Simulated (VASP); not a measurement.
# Mg2BeS5 (P4/mmm) in VASP: a series of runs

The runs below take Mg2BeS5 through single point, with PBE.

Program: VASP 6.6.1. These are calculated values, not measurements. Logs are shortened: lines on timing, memory, paths and dates and some standing lists are left out, and cuts for length are marked.

## Step 1: The cell of the first run

It takes space group P4/mmm (No. 123, tetragonal). Conventional cell: a = 5.874 Å, b = 5.874 Å, c = 4.135 Å, α = 90.00°, β = 90.00°, γ = 90.00°. Within 3.9 Å of Mg (site symmetry mmm) lie 10 S at 2.94 Å and 4 Be at 3.59 Å. Be (site symmetry 4/mmm) has 6 S at 2.07 to 2.31 Å within 2.7 Å. Within 3.3 Å of S (site symmetry m2m) lie 1 Be at 2.31 Å and 6 S at 2.60 to 3.27 Å and 4 Mg at 2.94 Å. S (site symmetry 4/mmm) has 2 Be at 2.07 Å within 2.7 Å.

## Step 2: Single point, PBE

INCAR

```
SYSTEM = Mg2BeS5
PREC = Accurate
ENCUT = 600
EDIFF = 1E-6
ISMEAR = 0
SIGMA = 0.2
LREAL = .FALSE.
LASPH = .TRUE.
NELM = 120
ALGO = Normal
ISIF = 2
LWAVE = .FALSE.
LCHARG = .TRUE.
GGA = PE
LELF = .TRUE.
LVHAR = .TRUE.
NBANDS = 28
GGA_COMPAT = .FALSE.
```

KPOINTS

```
regular mesh
0
G
  3 3 3
  0 0 0
```

POSCAR

```
Mg2BeS5
1.0
    5.8736784536      0.0000000000      0.0000000000
    0.0000000000      5.8736784536      0.0000000000
    0.0000000000      0.0000000000      4.1346243624
Mg Be S
2 1 5
Direct
    0.0000000000      0.5000000000      0.5000000000
    0.5000000000      0.0000000000      0.5000000000
    0.0000000000      0.0000000000      0.0000000000
    0.2782563774      0.7217436226      0.0000000000
    0.7217436226      0.7217436226      0.0000000000
    0.7217436226      0.2782563774      0.0000000000
    0.2782563774      0.2782563774      0.0000000000
    0.0000000000      0.0000000000      0.5000000000
```

Potentials or basis: VASP PAW PBE potentials, release 64 (Mg, Be, S).

Started as:

```
$ cat potpaw_PBE.64/Mg/POTCAR potpaw_PBE.64/Be/POTCAR potpaw_PBE.64/S/POTCAR > POTCAR
$ mpirun -np 1 vasp_std > vasp.out
```

OUTCAR:

```text
SYSTEM = Mg2BeS5
   PREC = Accurate
   ENCUT = 600
   EDIFF = 1E-6
   ISMEAR = 0
   LREAL = .FALSE.
   LASPH = .TRUE.
   NELM = 120
   ISIF = 2
   GGA = PE

 ion  position               nearest neighbor table
   1  0.000  0.500  0.500-   8 2.94   8 2.94   6 2.94   7 2.94   4 2.94   4 2.94   5 2.94   6 2.94
                             7 2.94   5 2.94
   2  0.500  0.000  0.500-   8 2.94   8 2.94   6 2.94   7 2.94   4 2.94   4 2.94   5 2.94   6 2.94
                             7 2.94   5 2.94
   3  0.000  0.000  0.000-   8 2.07   8 2.07   6 2.31   7 2.31   4 2.31   5 2.31
   4  0.278  0.722  0.000-   3 2.31   5 2.60   7 2.60   2 2.94   1 2.94   1 2.94   2 2.94
   5  0.722  0.722  0.000-   3 2.31   4 2.60   6 2.60   2 2.94   1 2.94   1 2.94   2 2.94
   6  0.722  0.278  0.000-   3 2.31   5 2.60   7 2.60   2 2.94   1 2.94   1 2.94   2 2.94
   7  0.278  0.278  0.000-   3 2.31   4 2.60   6 2.60   2 2.94   1 2.94   1 2.94   2 2.94
   8  0.000  0.000  0.500-   3 2.07   3 2.07   1 2.94   2 2.94   1 2.94   2 2.94

  LATTYP: Found a simple tetragonal cell.
 ALAT       =     5.8736784536
 C/A-ratio  =     0.7039241925

  Lattice vectors:

 A1 = (   5.8736784536,   0.0000000000,   0.0000000000)
 A2 = (   0.0000000000,   5.8736784536,   0.0000000000)
 A3 = (   0.0000000000,   0.0000000000,   4.1346243624)

Analysis of symmetry for initial positions (statically):
=====================================================================
 Subroutine PRICEL returns:
 Original cell was already a primitive cell.

 Routine SETGRP: Setting up the symmetry group for a
 simple tetragonal supercell.

 Subroutine GETGRP returns: Found 16 space group operations
 (whereof 16 operations were pure point group operations)
 out of a pool of 16 trial point group operations.

The static configuration has the point symmetry D_4h.

Analysis of symmetry for dynamics (positions and initial velocities):
=====================================================================
 Subroutine PRICEL returns:
 Original cell was already a primitive cell.

 Routine SETGRP: Setting up the symmetry group for a
 simple tetragonal supercell.

 Subroutine GETGRP returns: Found 16 space group operations
 (whereof 16 operations were pure point group operations)
 out of a pool of 16 trial point group operations.

The dynamic configuration has the point symmetry D_4h.

 Subroutine INISYM returns: Found 16 space group operations
[... 93 lines left out ...]
   NSW    =      0    number of steps for IOM
   IBRION =     -1    ionic relax: 0-MD 1-quasi-New 2-CG
   NFREE  =      0    steps in history (QN), initial steepest desc. (CG)
   ISIF   =      2    stress and relaxation
   ISYM   =      2    0-nonsym 1-usesym 2-fastsym
   POTIM  = 0.5000    time-step for ionic-motion
   TEBEG  =    0.0;   TEEND  =   0.0 temperature during run
   PSTRESS=    0.0 pullay stress
   NELECT =      36.0000    total number of electrons
   NUPDOWN=      -1.0000    fix difference up-down
   EMIN   =  10.00;   EMAX   =-10.00  energy-range for DOS
   EFERMI =   0.00;   METHOD = LEGACY
   ISMEAR =     0;   SIGMA  =   0.20  broadening in eV -4-tet -1-fermi 0-gaus
   EFERMI_NEDOS =   21; number of points for ismear=-14 and -15
   IALGO  =     38    algorithm
   IMIX   =      4    mixing-type and parameters
     AMIX     =   0.40;   BMIX     =  1.00
     AMIX_MAG =   1.60;   BMIX_MAG =  1.00
  volume/ion in A,a.u.               =      17.83       120.33
  Fermi-wavevector in a.u.,A,eV,Ry     =   1.034563  1.955040 14.562591  1.070320
  Thomas-Fermi vector in A             =   2.168864
   LORBIT       =      0    0 simple, 1 ext, 2 COOP (PROOUT), +10 PAW based schemes
   GGA     = PE    functional components
   LHFCALC =     F    Hartree Fock is set to
   AEXX    =    0.0000 exact exchange contribution
   IVDW    =     0    specifies the selected vdW correction
   LEPSILON=     F    determine dielectric tensor
   LRPA    =     F    only Hartree local field effects (RPA)
 non-spin polarized calculation
 Gauss-broadening in eV      SIGMA  =   0.20
  energy-cutoff  :      600.00
  volume of cell :      142.64
 maximum number of plane-waves:      4766
 NGX is ok and might be reduce to    48

 number of electron      36.0000001 magnetization

 Free energy of the ion-electron system (eV)
  ---------------------------------------------------
  ext. energy  EPLUGINS =         0.00000000
  ---------------------------------------------------
  free energy    TOTEN  =       -28.65598963 eV

  energy without entropy =      -28.61869361  energy(sigma->0) =      -28.63734162

 E-fermi :   4.9989     XC(G=0):  -9.6454

 val. band max:        4.7408734964   @ k =   0.0000   0.0000   0.0000
 cond. band min:       5.1564882298   @ k =   0.3333   0.0000   0.0000
 fundamental gap:      0.4156147334
 Fermi energy:         4.9988591212

 k-point     1 :       0.0000    0.0000    0.0000
  band No.  band energies     occupation
      1      -9.9426      2.00000
      2      -7.7514      2.00000
      3      -7.7514      2.00000
      4      -7.3517      2.00000
      5      -5.8441      2.00000
      6      -1.5639      2.00000
[... 175 lines left out ...]
     27      10.7738      0.00000
     28      11.6248      0.00000

------------------------ aborting loop because EDIFF is reached ----------------------------------------

  FORCE on cell =-STRESS in cart. coord.  units (eV):
  Direction    XX          YY          ZZ          XY          YZ          ZX
  --------------------------------------------------------------------------------------
  -------------------------------------------------------------------------------------
  Total       -0.1959209     -0.1959209     -0.2371869      0.0000000      0.0000000      0.0000000
  in kB       -2.2005685     -2.2005685     -2.6640653      0.0000000      0.0000000      0.0000000
  external PRESSURE =      -2.3550674 kB  Pullay stress =       0.0000000 kB

 VOLUME and BASIS-vectors are now :
 -----------------------------------------------------------------------------
  energy-cutoff  :      600.00
  volume of cell :      142.64
      direct lattice vectors                 reciprocal lattice vectors
     5.873678454  0.000000000  0.000000000     0.170251063  0.000000000  0.000000000
     0.000000000  5.873678454  0.000000000     0.000000000  0.170251063  0.000000000
     0.000000000  0.000000000  4.134624362     0.000000000  0.000000000  0.241859940

 POSITION                                       TOTAL-FORCE (eV/Angst)
 -----------------------------------------------------------------------------------
      0.00000      2.93684      2.06731         0.000000      0.000000     -0.000000
      2.93684      0.00000      2.06731         0.000000      0.000000     -0.000000
      0.00000      0.00000      0.00000         0.000000      0.000000     -0.000000
      1.63439      4.23929      0.00000        -0.013883      0.013883     -0.000000
      4.23929      4.23929      0.00000         0.013883      0.013883      0.000000
      4.23929      1.63439      0.00000         0.013883     -0.013883      0.000000
      1.63439      1.63439      0.00000        -0.013883     -0.013883     -0.000000
      0.00000      0.00000      2.06731         0.000000      0.000000     -0.000000
 -----------------------------------------------------------------------------------
    total drift:                               -0.000000     -0.000000     -0.000000

  FREE ENERGIE OF THE ION-ELECTRON SYSTEM (eV)
  ---------------------------------------------------
  free  energy   TOTEN  =       -28.6559896259 eV

  energy  without entropy=      -28.6186936135  energy(sigma->0) =      -28.63734162
```

Wall time 49 s (1 thread of Intel Xeon 8481C, shared host); peak memory 0.27 GiB.

What came out:

```yaml
Free_energy: -28.6560 eV
Pressure: -0.2 GPa
Largest_force: 0.020 eV/Å
Band_gap_on_the_k_mesh: zero (bands 18 and 19 overlap by 0.71 eV)
```

Forces in eV/Å, atoms in the order of the input:
```
Mg   0.000  0.000  0.000
Mg   0.000  0.000  0.000
Be   0.000  0.000  0.000
S   -0.014  0.014  0.000
S    0.014  0.014  0.000
S    0.014 -0.014  0.000
S   -0.014 -0.014  0.000
S    0.000  0.000  0.000
```

Levels at points of the mesh, in eV from the Fermi level:
```tsv
k point	band 13	band 14	band 15	band 16	band 17	band 18	band 19	band 20	band 21	band 22
(0.00, 0.00, 0.00)	-2.18	-1.62	-1.62	-0.65	-0.26	0.33	0.33	1.47	1.55	3.19
```

Caveat: the k points lie up to 0.51 Å⁻¹ apart, too coarse for converged energies and pressures of a metal; semilocal functionals underestimate gaps, and a narrow one can read as zero.

## Step 3: Single point, PBE

This run uses another cell than the first one, of 17.08 Å³/atom.

INCAR

```
  PREC = Accurate
  ENCUT = 600
  EDIFF = 1E-6
  ISMEAR = 0
  SIGMA = 0.2
  LREAL = F
  LASPH = T
  NELM = 120
  ALGO = Normal
  ISIF = 2
  LWAVE = F
  LCHARG = F
  GGA = PE
  NBANDS = 28
  GGA_COMPAT = F
```

KPOINTS

```
Automatic mesh
0
Gamma
  4 4 2
```

POSCAR

```
Mg2BeS5
1.0
    4.6108041587      0.0000000000      0.0000000000
    0.0000000000      4.6108041587      0.0000000000
    0.0000000000      0.0000000000      6.4254771059
Mg Be S
2 1 5
Direct
    0.0000000000      0.0000000000      0.2452625359
    0.0000000000      0.0000000000      0.7547374641
    0.5000000000      0.5000000000      0.5000000000
    0.0000000000      0.5000000000      0.5000000000
    0.5000000000      0.0000000000      0.5000000000
    0.0000000000      0.5000000000      0.0000000000
    0.5000000000      0.0000000000      0.0000000000
    0.5000000000      0.5000000000      0.0000000000
```

Potentials or basis: VASP PAW PBE potentials, release 64 (Mg, Be, S).

Started as:

```
$ cat potpaw_PBE.64/Mg/POTCAR potpaw_PBE.64/Be/POTCAR potpaw_PBE.64/S/POTCAR > POTCAR
$ mpirun -np 1 vasp_std > vasp.out
```

Wall time 47 s (1 thread of Intel Xeon (Emerald Rapids), shared host); peak memory 0.3 GiB.

Results (log left out):

```yaml
Free_energy: -30.3666 eV
Pressure: 0.1 GPa
Largest_force: 0.041 eV/Å
Band_gap_on_the_k_mesh: zero (bands 18 and 19 overlap by 0.62 eV)
```

Forces on the atoms (eV/Å):
```
Mg   0.000  0.000  0.041
Mg   0.000  0.000 -0.041
Be   0.000  0.000  0.000
S    0.000  0.000  0.000
S    0.000  0.000  0.000
S    0.000  0.000  0.000
S    0.000  0.000  0.000
S    0.000  0.000  0.000
```

Stress tensor (GPa, compression positive):
```
 0.13  0.00  0.00
 0.00  0.13  0.00
 0.00  0.00 -0.09
```

Levels at points of the mesh, in eV from the Fermi level:
```
           k point  band 16  band 17  band 18  band 19  band 20  band 21
(0.00, 0.00, 0.00)    -1.10     0.19     0.24     0.54     1.25     3.08
(0.50, 0.00, 0.00)    -0.60    -0.60    -0.20     0.03     3.18     3.62
(0.50, 0.50, 0.00)    -0.35    -0.14    -0.14     0.18     0.59     0.68
(0.00, 0.00, 0.50)    -1.28    -1.28    -0.72     1.46     1.79     2.83
(0.50, 0.00, 0.50)    -2.69    -0.58    -0.50    -0.16     3.36     3.56
(0.50, 0.50, 0.50)    -0.51    -0.41    -0.32    -0.11     0.68     1.53
```

Caveat: the k points lie up to 0.49 Å⁻¹ apart, too coarse for converged energies and pressures of a metal; semilocal functionals underestimate gaps, and a narrow one can read as zero.

The gap in the log of VASP goes by the Fermi energy; the results here count the filled bands.